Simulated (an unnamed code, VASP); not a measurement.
**Two plane-wave programs on KTaO3**

Contents of INCAR:

```
ALGO = Normal
EDIFF = 1E-6
ENCUT = 700
GGA = PS
GGA_COMPAT = F
ISIF = 2
ISMEAR = 0
LASPH = T
LCHARG = F
LREAL = F
LWAVE = F
NBANDS = 28
NELM = 120
PREC = Accurate
SIGMA = 0.05
```

Contents of KPOINTS:

```
k-points
0
Gamma
  8 8 8
```

Contents of POSCAR:

```
KTaO3
1.0
    4.5831618048      0.0000000000      0.0000000000
    0.0000000000      3.9853580911      0.0000000000
    0.0000000000      0.0000000000      3.5469687011
K Ta O
1 1 3
Direct
    0.5000000000      0.5000000000      0.5000000000
    0.0000000000      0.0000000000      0.0000000000
    0.5000000000      0.0000000000      0.0000000000
    0.0000000000      0.5000000000      0.0000000000
    0.0000000000      0.0000000000      0.5000000000
```

Input for the unnamed code:

```yaml
crystal:
  lattice:
    - [4.5831618048, 0.0, 0.0]
    - [0.0, 3.9853580911, 0.0]
    - [0.0, 0.0, 3.5469687011]
  atoms:
    - { symbol: K, position: [0.5, 0.5, 0.5] }
    - { symbol: Ta, position: [0.0, 0.0, 0.0] }
    - { symbol: O, position: [0.5, 0.0, 0.0] }
    - { symbol: O, position: [0.0, 0.5, 0.0] }
    - { symbol: O, position: [0.0, 0.0, 0.5] }
basis:
  ecutwfc: 520.0
kpoints:
  mp_grid: { grid: [8, 8, 8] }
hamiltonian:
  xc: pbesol
  pseudopotentials: { kind: paw }
scf:
  occupations: { method: gaussian, width: 0.05 }
output:
  forces: true
  stress: true
  eigenvalues: true
```

Change from the starting cell: normal strain along x +0.1500, normal strain along z -0.1100.

Alike in both runs: task single point; functional PBEsol; k mesh 8 × 8 × 8; occupations gaussian, width 0.05 eV; no spin polarisation.

|  | VASP | unnamed code |
| --- | --- | --- |
| version | VASP 6.6.1 | unnamed code |
| potentials or method | VASP PAW PBE potentials, release 64 (K_sv, Ta_sv_GW, O) | scalar-relativistic, plane waves, PAW |
| plane-wave cutoff (eV) | 700 | 520 |
| valence electrons in the cell | 40 | 40 |

```tsv
	VASP	unnamed code	unnamed code less VASP
gap on the k mesh at the Fermi level (eV)	1.55	1.55	+0.004
least direct gap on the mesh (eV)	1.63	1.64	+0.004
pressure (GPa)	14.1	13.7	-0.45
traceless stress, the component that is largest in VASP (GPa)	57.34	56.57	-0.770
```

VASP's potentials were made for PBE, not for PBEsol.

Neither program's run includes spin-orbit coupling.

Cost of the runs:

|  | unnamed code | VASP |
| --- | --- | --- |
| wall time | 25 s | not given |
| run on | 1 thread | 1 core |
| processor | Arm Neoverse N1 | AMD EPYC 7571 |
| launch command | `dft run input.yaml --threads 1 --pin off --max-ram 2048MiB --backend cpu --events-out ev --progress --plain --runs-dir out` | `mpirun -np 1 vasp_std > vasp.out` |

Each time is that of a single run on a shared host, so it is rough. A run may also have computed things that aren't shown. The unnamed code was a development build. These times show the scale of the cost.
